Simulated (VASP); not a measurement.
# Al2Cu in VASP: a series of runs

Al2Cu is run at these levels: PBEsol; tasks: single point, relaxation of cell and atoms.

All numbers are computed with VASP 6.6.1; they aren't measurements. Logs are shortened: lines on timing, memory, paths and dates and some standing lists are left out, and cuts for length are marked.

## (1) The cell of the first run

The cell holds a disordered packing, 9 atoms: a = 6.022 Å, b = 4.812 Å, c = 4.653 Å, α = 81.04°, β = 75.29°, γ = 82.57°.

## (2) Single point, PBEsol

Contents of INCAR:

```
SYSTEM = Al2Cu
  PREC = Accurate
  ENCUT = 520
  EDIFF = 1E-7
  ISMEAR = 0
  SIGMA = 0.1
  LREAL = .False.
  LASPH = .True.
  NELM = 80
  ALGO = Normal
  ISIF = 2
  LWAVE = .False.
  LCHARG = .False.
  GGA = PS
  ISYM = 0
  NBANDS = 36
```

Contents of KPOINTS:

```
Automatic mesh
0
Gamma
  4 5 5
  0 0 0
```

Contents of POSCAR:

```
Al2Cu
1.0
    5.9731853948      0.3019709963      0.7024397424
    0.3449502476      4.7869976070      0.3422541896
    0.6326677433      0.3537788709      4.5958634396
Al Cu
6 3
Direct
    0.2613105857      0.0373426054      0.3811944388
    0.7270250771      0.8561808094      0.2509902120
    0.6110183341      0.4153423145      0.0406365440
    0.4909471306      0.9669089846      0.8081182158
    0.1616339662      0.6070987300      0.1108986326
    0.8321630045      0.2966972954      0.4964950448
    0.9312669835      0.7376672335      0.6983132655
    0.0497837139      0.1729670908      0.9279330080
    0.3783046822      0.4926804516      0.5750082959
```

Potentials or basis: VASP PAW PBE potentials, release 64 (Al, Cu).

Run with:

```sh
$ cat potpaw_PBE.64/Al/POTCAR potpaw_PBE.64/Cu/POTCAR > POTCAR
$ mpirun -np 1 vasp_std > vasp.out
```

OUTCAR:

```text
SYSTEM = Al2Cu
   PREC = Accurate
   ENCUT = 520
   EDIFF = 1E-7
   ISMEAR = 0
   LREAL = .False.
   LASPH = .True.
   NELM = 80
   ISIF = 2
   GGA = PS
   ISYM = 0

 ion  position               nearest neighbor table
   1  0.261  0.037  0.381-   7 2.61   4 2.65   8 2.68   6 2.68   8 2.69   9 2.70   4 2.72   9 2.73
                             2 2.77   5 2.78   5 2.89   3 2.94
   2  0.727  0.856  0.251-   7 2.63   8 2.63   7 2.67   5 2.70   3 2.71   4 2.72   4 2.74   1 2.77
                             6 2.77   3 2.78   6 2.81   9 2.87
   3  0.611  0.415  0.041-   9 2.58   6 2.66   7 2.67   5 2.70   8 2.70   2 2.71   6 2.73   2 2.78
                             4 2.78   4 2.81   9 2.82   1 2.94
   4  0.491  0.967  0.808-   1 2.65   8 2.66   9 2.67   7 2.69   2 2.72   1 2.72   6 2.73   2 2.74
                             5 2.76   3 2.78   3 2.81   9 2.90
   5  0.162  0.607  0.111-   8 2.60   7 2.60   9 2.61   2 2.70   3 2.70   6 2.74   9 2.75   4 2.76
                             8 2.77   1 2.78   7 2.86   1 2.89
   6  0.832  0.297  0.496-   8 2.62   7 2.64   3 2.66   1 2.68   9 2.73   4 2.73   3 2.73   5 2.74
                             7 2.75   8 2.76   2 2.77   2 2.81
   7  0.931  0.738  0.698-   5 2.60   1 2.61   2 2.63   6 2.64   3 2.67   2 2.67   4 2.69   8 2.74
                             6 2.75   9 2.75   5 2.86
   8  0.050  0.173  0.928-   5 2.60   6 2.62   2 2.63   4 2.66   1 2.68   1 2.69   3 2.70   9 2.71
                             7 2.74   6 2.76   5 2.77
   9  0.378  0.493  0.575-   3 2.58   5 2.61   4 2.67   1 2.70   8 2.71   6 2.73   1 2.73   5 2.75
                             7 2.75   3 2.82   2 2.87   4 2.90

IMPORTANT INFORMATION: All symmetrisations will be switched off!
NOSYMM: (Re-)initialisation of all symmetry stuff for point group C_1.

----------------------------------------------------------------------------------------

                                     Primitive cell

  volume of cell :     128.2341

  direct lattice vectors                    reciprocal lattice vectors
     5.973185395  0.301970996  0.702439742     0.170619979 -0.010674311 -0.022665907
     0.344950248  4.786997607  0.342254190    -0.008884601  0.210611113 -0.014989297
     0.632667743  0.353778871  4.595863440    -0.025416217 -0.014052740  0.222167520

  length of vectors
     6.021922603  4.811597936  4.652675437     0.172449591  0.211330680  0.224057739

  position of ions in fractional coordinates (direct lattice)
     0.261310586  0.037342605  0.381194439
     0.727025077  0.856180809  0.250990212
     0.611018334  0.415342315  0.040636544
     0.490947131  0.966908985  0.808118216
     0.161633966  0.607098730  0.110898633
     0.832163005  0.296697295  0.496495045
     0.931266984  0.737667233  0.698313265
     0.049783714  0.172967091  0.927933008
     0.378304682  0.492680452  0.575008296

  ion indices of the primitive-cell ions
   primitive index   ion index
                 1           1
                 2           2
                 3           3
                 4           4
                 5           5
                 6           6
                 7           7
                 8           8
                 9           9

----------------------------------------------------------------------------------------

 KPOINTS: Automatic mesh

Automatic generation of k-mesh.
 Grid dimensions read from file:
 generate k-points for:    4    5    5

 Generating k-lattice:

  Cartesian coordinates                     Fractional coordinates (reciprocal lattice)
     0.042654995 -0.002668578 -0.005666477     0.250000000 -0.000000000  0.000000000
    -0.001776920  0.042122223 -0.002997859     0.000000000  0.200000000 -0.000000000
    -0.005083243 -0.002810548  0.044433504     0.000000000  0.000000000  0.200000000

  Length of vectors
     0.043112398  0.042266136  0.044811548

  Shift w.r.t. Gamma in fractional coordinates (k-lattice)
     0.000000000  0.000000000  0.000000000

 Subroutine IBZKPT returns following result:
 ===========================================

 Found     51 irreducible k-points:

 Following reciprocal coordinates:
            Coordinates               Weight
  0.000000  0.000000  0.000000      1.000000
  0.250000  0.000000  0.000000      2.000000
  0.500000  0.000000  0.000000      1.000000
 -0.000000  0.200000  0.000000      2.000000
  0.250000  0.200000  0.000000      2.000000
  0.500000  0.200000  0.000000      2.000000
[... 16 lines left out ...]
 -0.250000  0.400000  0.200000      2.000000
 -0.000000 -0.400000  0.200000      2.000000
 [... further k-points ...]
   k-points           NKPTS =     51   k-points in BZ     NKDIM =     51   number of bands    NBANDS=     36
   number of dos      NEDOS =    301   number of ions     NIONS =      9
   total plane-waves  NPLWV =  62208
   dimension x,y,z NGX =    48 NGY =   36 NGZ =   36
   dimension x,y,z NGXF=    96 NGYF=   72 NGZF=   72
   ions per type =               6   3
   NGX,Y,Z   is equivalent  to a cutoff of  13.25, 12.44, 12.86 a.u.
   NGXF,Y,Z  is equivalent  to a cutoff of  26.50, 24.88, 25.73 a.u.
 SYSTEM =  Al2Cu
   PREC   = accura    normal or accurate (medium, high low for compatibility)
   ISTART =      0    job   : 0-new  1-cont  2-samecut
   ICHARG =      2    charge: 1-file 2-atom 10-const
   ISPIN  =      1    spin polarized calculation?
   LNONCOLLINEAR =      F non collinear calculations
   LSORBIT =      F    spin-orbit coupling
   LASPH  =      T    aspherical Exc in radial PAW
   ENCUT  =  520.0 eV  38.22 Ry    6.18 a.u.  11.20  8.95  8.65*2*pi/ulx,y,z
   NELM   =     80;   NELMIN=  2; NELMDL= -5     # of ELM steps
   EDIFF  = 0.1E-06   stopping-criterion for ELM
   LREAL  =      F    real-space projection
   EDIFFG = 0.1E-05   stopping-criterion for IOM
   NSW    =      0    number of steps for IOM
   IBRION =     -1    ionic relax: 0-MD 1-quasi-New 2-CG
   NFREE  =      0    steps in history (QN), initial steepest desc. (CG)
   ISIF   =      2    stress and relaxation
   ISYM   =      0    0-nonsym 1-usesym 2-fastsym
   POTIM  = 0.5000    time-step for ionic-motion
   TEBEG  =    0.0;   TEEND  =   0.0 temperature during run
   PSTRESS=    0.0 pullay stress
   NELECT =      51.0000    total number of electrons
   NUPDOWN=      -1.0000    fix difference up-down
   EMIN   =  10.00;   EMAX   =-10.00  energy-range for DOS
   EFERMI =   0.00;   METHOD = LEGACY
   ISMEAR =     0;   SIGMA  =   0.10  broadening in eV -4-tet -1-fermi 0-gaus
   EFERMI_NEDOS =   21; number of points for ismear=-14 and -15
   IALGO  =     38    algorithm
   IMIX   =      4    mixing-type and parameters
     AMIX     =   0.40;   BMIX     =  1.00
     AMIX_MAG =   1.60;   BMIX_MAG =  1.00
  volume/ion in A,a.u.               =      14.25        96.15
  Fermi-wavevector in a.u.,A,eV,Ry     =   1.203918  2.275076 19.720546  1.449419
  Thomas-Fermi vector in A             =   2.339658
   LORBIT       =      0    0 simple, 1 ext, 2 COOP (PROOUT), +10 PAW based schemes
   GGA     = PS    functional components
   LHFCALC =     F    Hartree Fock is set to
   AEXX    =    0.0000 exact exchange contribution
   IVDW    =     0    specifies the selected vdW correction
   LEPSILON=     F    determine dielectric tensor
   LRPA    =     F    only Hartree local field effects (RPA)
 non-spin polarized calculation
 Gauss-broadening in eV      SIGMA  =   0.10
  energy-cutoff  :      520.00
  volume of cell :      128.23
 maximum number of plane-waves:      3465
 NGX is ok and might be reduce to    48

 number of electron      50.9999991 magnetization

 Free energy of the ion-electron system (eV)
  ---------------------------------------------------
  ext. energy  EPLUGINS =         0.00000000
  ---------------------------------------------------
  free energy    TOTEN  =       -38.08057516 eV

  energy without entropy =      -38.07121699  energy(sigma->0) =      -38.07589607

 E-fermi :   8.4083     XC(G=0): -11.1632

 val. band max:        8.3458626791   @ k =  -0.2500   0.4000   0.2000
 cond. band min:       8.4171869569   @ k =   0.0000   0.0000   0.0000
 fundamental gap:      0.0713242778
 Fermi energy:         8.4082672361

 k-point     1 :       0.0000    0.0000    0.0000
  band No.  band energies     occupation
      1      -2.7697      2.00000
      2       1.3935      2.00000
      3       1.4950      2.00000
      4       2.7474      2.00000
      5       3.2037      2.00000
      6       3.7409      2.00000
[... 28 lines left out ...]
     35      13.1132      0.00000
     36      13.4245      0.00000

 k-point     2 :       0.2500    0.0000    0.0000
  band No.  band energies     occupation
      1      -2.4969      2.00000
      2      -0.3040      2.00000
      3       2.7610      2.00000
      4       3.1126      2.00000
      5       3.3330      2.00000
      6       3.7532      2.00000
[... 28 lines left out ...]
     35      13.3259      0.00000
     36      13.5885      0.00000

 k-point     3 :       0.5000    0.0000    0.0000
  band No.  band energies     occupation
      1      -1.8367      2.00000
      2      -1.4772      2.00000
      3       2.8114      2.00000
      4       3.2573      2.00000
      5       3.6824      2.00000
      6       3.7904      2.00000
[... 28 lines left out ...]
     35      13.0449      0.00000
     36      13.6032      0.00000
[... 742 lines left out ...]
 k-point    23 :      -0.2500    0.4000    0.2000
  band No.  band energies     occupation
      1      -1.0832      2.00000
      2       0.1404      2.00000
      3       0.3373      2.00000
      4       2.1795      2.00000
      5       2.7869      2.00000
      6       3.0879      2.00000
[... 28 lines left out ...]
     35      13.7650      0.00000
     36      14.6000      0.00000

 k-point    24 :      -0.0000   -0.4000    0.2000
  band No.  band energies     occupation
      1      -1.2927      2.00000
      2      -0.3401      2.00000
      3       2.0062      2.00000
      4       2.4108      2.00000
      5       2.7721      2.00000
      6       2.8841      2.00000
[... 28 lines left out ...]
     35      13.9444      0.00000
     36      14.6003      0.00000

 [... further k-points ...]

------------------------ aborting loop because EDIFF is reached ----------------------------------------

  FORCE on cell =-STRESS in cart. coord.  units (eV):
  Direction    XX          YY          ZZ          XY          YZ          ZX
  --------------------------------------------------------------------------------------
  -------------------------------------------------------------------------------------
  Total        0.2368342      0.2582248      0.2809100      0.0214726     -0.0018007      0.0026693
  in kB        2.9590438      3.2263009      3.5097334      0.2682824     -0.0224988      0.0333513
  external PRESSURE =       3.2316927 kB  Pullay stress =       0.0000000 kB

 VOLUME and BASIS-vectors are now :
 -----------------------------------------------------------------------------
  energy-cutoff  :      520.00
  volume of cell :      128.23
      direct lattice vectors                 reciprocal lattice vectors
     5.973185395  0.301970996  0.702439742     0.170619979 -0.010674311 -0.022665907
     0.344950248  4.786997607  0.342254190    -0.008884601  0.210611113 -0.014989297
     0.632667743  0.353778871  4.595863440    -0.025416217 -0.014052740  0.222167520

 POSITION                                       TOTAL-FORCE (eV/Angst)
 -----------------------------------------------------------------------------------
      1.81491      0.39253      1.94825         0.002833      0.007478     -0.007195
      4.79679      4.40687      1.95724        -0.007776      0.001395      0.004287
      3.81871      2.18713      0.75812        -0.004405     -0.005443     -0.000771
      3.77732      5.06274      4.38979         0.004773     -0.003469      0.006332
      1.24505      2.99422      0.83100         0.004447      0.001262      0.012144
      5.38713      1.84723      2.96791        -0.003285      0.000054     -0.007249
      6.25889      4.05948      4.11598         0.000513     -0.003017     -0.006433
      0.94411      1.17131      4.35882         0.001760     -0.005618     -0.003161
      2.79342      2.67612      3.07702         0.001141      0.007359      0.002046
 -----------------------------------------------------------------------------------
    total drift:                                0.000264     -0.000861     -0.000377

  FREE ENERGIE OF THE ION-ELECTRON SYSTEM (eV)
  ---------------------------------------------------
  free  energy   TOTEN  =       -38.0805751557 eV

  energy  without entropy=      -38.0712169890  energy(sigma->0) =      -38.07589607
```

Run time: 2.8 min. Hardware: 1 thread of AMD EPYC 9R45 (Zen 5), shared host; peak memory 0.31 GiB.

Results:

| Item | Value |
| --- | --- |
| Free energy | -38.0806 eV |
| Pressure | 0.3 GPa |
| Largest force | 0.013 eV/Å |
| Band gap on the k mesh | zero (an odd number of electrons rules out a gap without spin polarisation) |

Forces on the atoms (eV/Å):
```
Al   0.003  0.007 -0.007
Al  -0.008  0.001  0.004
Al  -0.004 -0.005 -0.001
Al   0.005 -0.003  0.006
Al   0.004  0.001  0.012
Al  -0.003  0.000 -0.007
Cu   0.001 -0.003 -0.006
Cu   0.002 -0.006 -0.003
Cu   0.001  0.007  0.002
```

Caveat: the PAW data sets were made with another functional, which shifts forces and pressure a little.

## (3) Relaxation of cell and atoms, PBEsol

This run uses another cell than the first one, of 16.90 Å³/atom.

Contents of INCAR:

```
SYSTEM = Al2Cu
PREC = Accurate ; ENCUT = 600
EDIFF = 1E-7 ; ISMEAR = 0
SIGMA = 0.1 ; LREAL = .False.
LASPH = .True. ; NELM = 80
ALGO = Normal ; ISIF = 3
LWAVE = .False. ; LCHARG = .False.
GGA = PS ; IBRION = 2
NSW = 90 ; EDIFFG = -0.04
ISYM = 0
```

Contents of KPOINTS:

```
Automatic mesh
0
Gamma
  2 3 3
  0.5 0 0
```

Contents of POSCAR:

```
Al2Cu
1.0
    5.6733970000      0.2948360000     -0.0722110000
    0.2948360000      4.9472580000      0.2594010000
   -0.0722110000      0.2594010000      5.4507150000
Al Cu
6 3
Direct
    0.2106698594      0.9949453016      0.3090268473
    0.7513174081      0.8336126553      0.2177446210
    0.5234184358      0.4222648425      0.0860542676
    0.6064445592      0.0774729065      0.7566403398
    0.1322611117      0.5360895400      0.2397130102
    0.8170860386      0.2969661108      0.4268934400
    0.9262763264      0.6753960556      0.8087958561
    0.0899661822      0.1552080972      0.8022147870
    0.3860135565      0.5909300056      0.6425044886
```

Potentials or basis: VASP PAW PBE potentials, release 64 (Al, Cu).

Run with:

```sh
$ cat potpaw_PBE.64/Al/POTCAR potpaw_PBE.64/Cu/POTCAR > POTCAR
$ mpirun -np 1 vasp_std > vasp.out
```

Run time: 27 min. Hardware: 1 thread of AMD EPYC 9R45 (Zen 5), shared host; peak memory 0.3 GiB.

Results (log left out):

| Property | Result |
| --- | --- |
| Free energy | -38.2320 eV |
| Relaxed volume | 14.86 Å³/atom |
| Relaxed cell | a = 6.128 Å, b = 4.638 Å, c = 4.842 Å, α = 80.52°, β = 86.97°, γ = 80.15° |
| Space group after relaxing (to 0.1 Å) | P1 (No. 1) |
| Energy gained by relaxing | 455.5 meV/atom |
| Ionic steps | 65 |
| Pressure after relaxing | 0.1 GPa |
| Largest force after relaxing | 0.027 eV/Å |
| Band gap on the k mesh | zero (an odd number of electrons rules out a gap without spin polarisation) |

Forces on the atoms (eV/Å):
```
Al  -0.005  0.013 -0.005
Al   0.026  0.005 -0.007
Al  -0.003  0.004  0.008
Al  -0.007 -0.002 -0.003
Al  -0.002 -0.007  0.001
Al  -0.005  0.014  0.008
Cu   0.005 -0.011 -0.009
Cu  -0.012  0.011  0.001
Cu   0.003 -0.027  0.006
```

Step by step:
```csv
step,energy change (eV),largest force (eV/Å),pressure (GPa),volume (Å³)
1,0.0000,1.5573,-0.95,152.10
3,-0.7796,2.4338,0.70,145.75
5,-1.5401,1.9964,1.59,142.78
7,-2.0705,1.5294,-0.34,143.80
9,-2.5604,1.1423,-2.00,142.98
11,-2.9294,0.8333,1.34,135.05
13,-3.1656,0.5818,-1.70,137.39
15,-3.2937,0.5653,2.16,131.61
17,-3.4811,0.4778,0.49,133.17
19,-3.5351,0.2489,-0.61,134.31
21,-3.5773,0.2451,0.34,132.86
23,-3.5913,0.3773,1.86,130.86
25,-3.6324,0.4887,2.66,129.83
27,-3.6871,0.5877,3.84,128.83
29,-3.7773,0.5942,1.76,131.65
31,-3.8634,0.2867,-0.97,135.04
33,-3.8895,0.2413,0.44,133.35
35,-3.9292,0.2252,0.08,133.52
37,-3.9447,0.1918,-0.11,133.68
39,-3.9688,0.2031,0.21,133.24
41,-3.9826,0.1806,0.37,133.06
43,-4.0073,0.1453,-0.18,133.82
45,-4.0234,0.1335,0.10,133.34
47,-4.0356,0.1454,-0.07,133.52
49,-4.0455,0.1516,0.02,133.42
51,-4.0552,0.1860,0.16,133.19
53,-4.0716,0.1466,-0.06,133.40
55,-4.0839,0.1180,-0.02,133.41
57,-4.0899,0.0959,0.23,133.33
59,-4.0943,0.0760,-0.08,133.73
61,-4.0973,0.0613,0.02,133.77
63,-4.0986,0.0533,-0.03,133.82
65,-4.0997,0.0274,0.10,133.70
```

Final structure:
```yaml
crystal:
  lattice:
    - [6.10811, 0.46478, 0.16958]
    - [0.43477, 4.59892, 0.41885]
    - [0.09536, 0.35524, 4.82774]
  atoms:
    - { symbol: Al, position: [0.21696, 0.02529, 0.39489] }
    - { symbol: Al, position: [0.78078, 0.87008, 0.22929] }
    - { symbol: Al, position: [0.63513, 0.42669, 0.02300] }
    - { symbol: Al, position: [0.48665, 0.97133, 0.80513] }
    - { symbol: Al, position: [0.19777, 0.58685, 0.09120] }
    - { symbol: Al, position: [0.79571, 0.31319, 0.52869] }
    - { symbol: Cu, position: [0.91726, 0.74092, 0.72047] }
    - { symbol: Cu, position: [0.07192, 0.16350, 0.90329] }
    - { symbol: Cu, position: [0.34128, 0.48504, 0.59363] }
```

Levels at points of the mesh, in eV from the Fermi level:
| k point | band 22 | band 23 | band 24 | band 25 | band 26 | band 27 | band 28 | band 29 | band 30 |
| --- | --- | --- | --- | --- | --- | --- | --- | --- | --- |
| (0.25, 0.00, 0.00) | -2.23 | -1.75 | -1.49 | -1.37 | -0.09 | 0.44 | 0.92 | 1.41 | 1.72 |

Caveat: the k points lie up to 0.52 Å⁻¹ apart in the final cell, too coarse for converged energies and pressures of a metal; the PAW data sets were made with another functional, which shifts forces and pressure a little.

(Continued in part 2 of 2.)

The gap in the log of VASP goes by the Fermi energy; the results here count the filled bands.